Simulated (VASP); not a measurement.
# Ca (Fm-3m) in VASP: notebook, part 2 of 2

VASP 6.6.1.

## 4. Relaxation of cell and atoms, PBE

This run uses another cell than the first one, of 42.17 Å³/atom.

Contents of INCAR:

```
SYSTEM = Ca
ALGO = Normal
EDIFF = 1E-7
EDIFFG = -0.005
ENCUT = 500
GGA = PE
GGA_COMPAT = .FALSE.
IBRION = 2
ISIF = 3
ISMEAR = -1
LASPH = .TRUE.
LCHARG = .FALSE.
LREAL = .FALSE.
LWAVE = .FALSE.
NELM = 120
NELMIN = 4
NSW = 60
PREC = Accurate
SIGMA = 0.1
```

Contents of KPOINTS:

```
k-points
0
G
  12 12 12
  0 0 0
```

Contents of POSCAR:

```
Ca
1.0
    0.0000000000      2.7627070339      2.7627070339
    2.7627070339      0.0000000000      2.7627070339
    2.7627070339      2.7627070339      0.0000000000
Ca
1
Direct
    0.0000000000      0.0000000000      0.0000000000
```

Potentials or basis: VASP PAW PBE potentials, release 64 (Ca_sv).

On the command line:

```bash
> cat potpaw_PBE.64/Ca_sv/POTCAR > POTCAR
> mpirun -np 1 vasp_std > vasp.out
```

OUTCAR:

```text
SYSTEM = Ca
   EDIFF = 1E-7
   EDIFFG = -0.005
   ENCUT = 500
   GGA = PE
   IBRION = 2
   ISIF = 3
   ISMEAR = -1
   LASPH = .TRUE.
   LREAL = .FALSE.
   NELM = 120
   NELMIN = 4
   NSW = 60
   PREC = Accurate

 ion  position               nearest neighbor table
   1  0.000  0.000  0.000-

  LATTYP: Found a face centered cubic cell.
 ALAT       =     5.5254140678

  Lattice vectors:

 A1 = (   0.0000000000,   2.7627070339,   2.7627070339)
 A2 = (   2.7627070339,   0.0000000000,   2.7627070339)
 A3 = (   2.7627070339,   2.7627070339,   0.0000000000)

Analysis of symmetry for initial positions (statically):
=====================================================================
 Subroutine PRICEL returns:
 Original cell was already a primitive cell.

 Routine SETGRP: Setting up the symmetry group for a
 face centered cubic supercell.

 Subroutine GETGRP returns: Found 48 space group operations
 (whereof 48 operations were pure point group operations)
 out of a pool of 48 trial point group operations.

The static configuration has the point symmetry O_h .

Analysis of symmetry for dynamics (positions and initial velocities):
[... 212 lines left out ...]
  band No.  band energies     occupation
      1     -40.0517      2.00000
      2     -20.9693      2.00000
      3     -20.9693      2.00000
      4     -20.9693      2.00000
      5      -2.0663      2.00000
      6       4.2992      0.00000
      7       4.2992      0.00000
      8       4.2992      0.00000
      9       5.3699      0.00000
[... 265 lines left out ...]
 k-point    24 :      -0.4167    0.1667    0.0000
  band No.  band energies     occupation
      1     -40.0368      2.00000
      2     -21.0944      2.00000
      3     -21.0132      2.00000
      4     -20.9935      2.00000
      5       1.2630      1.99809
      6       1.9572      1.00650
      7       3.6977      0.00000
      8       4.4603      0.00000
      9       5.8974      0.00000

 [... further k-points ...]

------------------------ aborting loop because EDIFF is reached ----------------------------------------

  FORCE on cell =-STRESS in cart. coord.  units (eV):
  Direction    XX          YY          ZZ          XY          YZ          ZX
  --------------------------------------------------------------------------------------
  -------------------------------------------------------------------------------------
  Total        0.0025223      0.0025223      0.0025223      0.0000000     -0.0000000      0.0000000
  in kB        0.0957151      0.0957151      0.0957151      0.0000000     -0.0000000      0.0000000
  external PRESSURE =       0.0957151 kB  Pullay stress =       0.0000000 kB

 VOLUME and BASIS-vectors are now :
 -----------------------------------------------------------------------------
  energy-cutoff  :      500.00
  volume of cell :       42.22
      direct lattice vectors                 reciprocal lattice vectors
     0.000000000  2.763745690  2.763745690    -0.180913896  0.180913896  0.180913896
     2.763745690  0.000000000  2.763745690     0.180913896 -0.180913896  0.180913896
     2.763745690  2.763745690  0.000000000     0.180913896  0.180913896 -0.180913896

 POSITION                                       TOTAL-FORCE (eV/Angst)
 -----------------------------------------------------------------------------------
      2.76375      0.00000      2.76375        -0.000000     -0.000000      0.000000
 -----------------------------------------------------------------------------------
    total drift:                                0.000000     -0.000000      0.000000

  FREE ENERGIE OF THE ION-ELECTRON SYSTEM (eV)
  ---------------------------------------------------
  free  energy   TOTEN  =        -1.9503874365 eV

  energy  without entropy=       -1.9091331202  energy(sigma->0) =       -1.92976028

 reached required accuracy - stopping structural energy minimisation
```

OSZICAR:

```text
N       E                     dE             d eps       ncg     rms          rms(c)
DAV:   1     0.608232567276E+02    0.60823E+02   -0.50071E+03  1296   0.972E+02
DAV:   2    -0.726954575314E+00   -0.61550E+02   -0.61308E+02  1343   0.225E+02
DAV:   3    -0.191111180645E+01   -0.11842E+01   -0.11735E+01  1972   0.330E+01
DAV:   4    -0.196047290691E+01   -0.49361E-01   -0.49312E-01  2006   0.486E+00
[... 14 lines left out ...]
DAV:   5    -0.195038782849E+01   -0.25405E-06   -0.34368E-06  2036   0.977E-03    0.227E-03
DAV:   6    -0.195038729484E+01    0.53366E-06   -0.32541E-07  1995   0.383E-03    0.525E-04
DAV:   7    -0.195038714994E+01    0.14489E-06   -0.45084E-08   789   0.257E-03    0.858E-04
DAV:   8    -0.195038744255E+01   -0.29261E-06   -0.42277E-08   732   0.200E-03    0.539E-05
DAV:   9    -0.195038743652E+01    0.60357E-08   -0.14138E-08   720   0.812E-04
   2 F= -.19503874E+01 E0= -.19297603E+01  d E =-.562568E-05
```

Wall time 37 s (1 thread of Intel Xeon Platinum 8259CL at 2.50GHz (Skylake/Cascade Lake), shared host); peak memory 0.17 GiB.

What came out:

```yaml
Free_energy: -1.9504 eV
Relaxed_volume: 42.22 Å³/atom
Relaxed_cell: a = 3.909 Å, b = 3.909 Å, c = 3.909 Å, α = 60.00°, β = 60.00°, γ = 60.00°
Space_group_after_relaxing_to_0.1_Å: Fm-3m (No. 225)
Energy_gained_by_relaxing: 0.0 meV/atom
Ionic_steps: 2
Pressure_after_relaxing: 0.0 GPa
Band_gap_on_the_k_mesh: zero (bands 5 and 6 overlap by 0.36 eV)
```

Final structure:
```
Ca
1.0
     0.00000    2.76375    2.76375
     2.76375    0.00000    2.76375
     2.76375    2.76375    0.00000
Ca
1
Direct
  0.00000 0.00000 0.00000
```

Levels at points of the mesh, in eV from the Fermi level:
| k point | band 1 | band 2 | band 3 | band 4 | band 5 | band 6 | band 7 | band 8 | band 9 |
| --- | --- | --- | --- | --- | --- | --- | --- | --- | --- |
| (0.00, 0.00, 0.00) | -42.01 | -22.93 | -22.93 | -22.93 | -4.02 | 2.34 | 2.34 | 2.34 | 3.41 |
| (0.50, 0.00, 0.00) | -42.00 | -23.07 | -22.95 | -22.95 | -0.98 | -0.16 | 2.23 | 2.23 | 4.10 |
| (0.50, 0.50, 0.00) | -41.99 | -23.06 | -22.98 | -22.98 | -0.45 | 0.58 | 0.97 | 4.09 | 4.28 |

## 5. The runs side by side

```csv
task,cell,k mesh,gap on the mesh (eV),pressure (GPa)
single point,"a = 2.928 Å, angles 60.0°, 1 atom",16 × 16 × 16,none,50.8
single point,"a = 3.907 Å, angles 60.0°, 1 atom",12 × 12 × 12,none,0.0
relaxation of cell and atoms,"relaxed from a = 3.907 Å, angles 60.0°, 1 atom",12 × 12 × 12,none,0.0
```

Alike in all rows: level PBE; potentials or basis VASP PAW PBE potentials, release 64 (Ca_sv); no spin polarisation; cutoff (eV) 500; smearing fermi-dirac 0.1 eV.

Caveats: the cell stands under pressure (at least some runs).

Absolute energies hang on the potentials; compare differences alone.
